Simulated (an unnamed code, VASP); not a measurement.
# Two plane-wave programs on W3N2

```
W N
1.0
     3.02964    0.00000    0.00000
    -1.51482    2.62374    0.00000
     0.00000    0.00000    9.99067
W N
3 2
Direct
  0.00000 0.00000 0.00000
  0.33333 0.66667 0.77635
  0.66667 0.33333 0.22365
  0.33333 0.66667 0.31582
  0.66667 0.33333 0.68418
```

Alike in both runs: functional PBE; k mesh 12 × 12 × 4; occupations gaussian, width 0.1 eV; no spin polarisation.

The unnamed code relaxed the structure, and its values are those at the end. VASP's run is a single point on that final structure, the one shown.

|  | VASP | unnamed code |
| --- | --- | --- |
| version | VASP 6.6.1 | unnamed code |
| potentials or method | VASP PAW PBE potentials, release 64 (W_sv, N) | scalar-relativistic, plane waves, PAW |
| plane-wave cutoff (eV) | 520 | 420 |
| valence electrons in the cell | 52 | 52 |

|  | VASP | unnamed code | unnamed code less VASP |
| --- | --- | --- | --- |
| gap on the k mesh at the Fermi level (eV) | none | none | - |
| pressure (GPa) | 0.9 | 0.0 | -0.86 |
| rms of the force components (eV/Å) | 0.063 | 0.002 | -0.0614 |

A gap of «none» marks a metal or a gap that the smearing closes.

Neither program's run includes spin-orbit coupling.

Cost of the runs:

|  | unnamed code | VASP |
| --- | --- | --- |
| wall time | 128 s | not given |
| run on | 1 thread | 1 core |
| processor | Arm Neoverse N1 | Intel Xeon Platinum 8488C (Sapphire Rapids) |
| launch command | `dft run input.yaml --threads 1 --pin off --max-ram 2560MiB --backend cpu --events-out ev --progress --plain --runs-dir out` | `mpirun -np 1 vasp_std > vasp.out` |

Each run was timed once on a host shared with other jobs, which can slow it. The unnamed code's time covers its whole relaxation, of 6 steps. The unnamed code was a development build. These times show the scale of the cost.
